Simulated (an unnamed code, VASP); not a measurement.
## One calculation of Ta4N3, two programs

INCAR

```
SYSTEM = Ta4N3
PREC = Accurate ; ENCUT = 600
EDIFF = 1E-6 ; ISMEAR = 0
SIGMA = 0.1 ; LREAL = .FALSE.
LASPH = .TRUE. ; NELM = 200
ALGO = Normal ; ISIF = 2
LWAVE = .FALSE. ; LCHARG = .FALSE.
ISPIN = 2 ; MAGMOM = 1 1 1 1 0 0 0
LORBIT = 11 ; LMAXMIX = 4
GGA = PE ; NBANDS = 42
GGA_COMPAT = .FALSE.
```

Contents of KPOINTS:

```
Automatic mesh
0
G
  6 6 4
  0 0 0
```

File POSCAR:

```
Ta4N3
1.0
    4.3345991600      0.0000000000      0.0000000000
   -2.1672995800      3.7538729900      0.0000000000
    0.0000000000      0.0000000000      6.1334684700
Ta N
4 3
Direct
    0.3333333300      0.6666666700      0.7662773700
    0.6666666700      0.3333333300      0.2337226300
    0.3333333300      0.6666666700      0.1293070900
    0.6666666700      0.3333333300      0.8706929100
    0.7342656100      0.0000000000      0.5000000000
    0.0000000000      0.7342656100      0.5000000000
    0.2657343900      0.2657343900      0.5000000000
```

Input for the unnamed code:

```yaml
crystal:
  lattice:
    - [4.33459916, 0.0, 0.0]
    - [-2.16729958, 3.75387299, 0.0]
    - [0.0, 0.0, 6.13346847]
  atoms:
    - { symbol: Ta, position: [0.33333333, 0.66666667, 0.76627737], spin: 1.0 }
    - { symbol: Ta, position: [0.66666667, 0.33333333, 0.23372263], spin: 1.0 }
    - { symbol: Ta, position: [0.33333333, 0.66666667, 0.12930709], spin: 1.0 }
    - { symbol: Ta, position: [0.66666667, 0.33333333, 0.87069291], spin: 1.0 }
    - { symbol: "N", position: [0.73426561, 0.0, 0.5] }
    - { symbol: "N", position: [0.0, 0.73426561, 0.5] }
    - { symbol: "N", position: [0.26573439, 0.26573439, 0.5] }
basis:
  ecutwfc: 420
kpoints:
  mp_grid: { grid: [6, 6, 4] }
hamiltonian:
  xc: pbe
scf:
  occupations: { method: gaussian, width: 0.1 }
  lower_state_search: "off"
output:
  forces: true
  stress: true
  eigenvalues: true
  populations: true
magnetization:
  spin_polarized: true
```

Alike in both runs: task single point; functional PBE; k mesh 6 × 6 × 4; occupations gaussian, width 0.1 eV; collinear spin.

|  | VASP | unnamed code |
| --- | --- | --- |
| version | VASP 6.6.1 | unnamed code |
| potentials or method | VASP PAW PBE potentials, release 64 (Ta_pv, N), cutoff 600 eV | scalar-relativistic, plane waves, PAW |
| valence electrons in the cell | 59 | 67 |

|  | VASP | unnamed code | unnamed code less VASP |
| --- | --- | --- | --- |
| gap on the k mesh at the Fermi level (eV) | none | none | - |
| pressure (GPa) | 22.8 | 22.1 | -0.66 |
| traceless stress, the component that is largest in VASP (GPa) | 8.04 | 7.19 | -0.844 |
| rms of the force components (eV/Å) | 3.977 | 3.910 | -0.0670 |
| net moment per atom (μB) | 0.00 | 0.00 | 0.000 |

Atom by atom the forces differ by 0.073 eV/Å (rms over components). A gap of «none» marks a metal or a gap that the smearing closes. With one functional, cell and mesh, what is left measures potentials, basis and numerics. VASP's potentials hold 59 valence electrons a cell and the unnamed code's 67, so a difference there can come from the potentials and not from the codes. The unnamed code's warnings: seeded moment not kept.

Spin-orbit coupling is off throughout.

How long it took:

- unnamed code: 17 s of wall time on 1 thread of an Intel Xeon 6975P-C (Granite Rapids), started by `dft run input.yaml --threads 1 --pin off --max-ram 2560MiB --backend cpu --events-out ev --progress --plain --runs-dir out`.

Each time is that of a single run on a shared host, so it is rough. A run may also have computed things that aren't shown. The unnamed code was a development build.
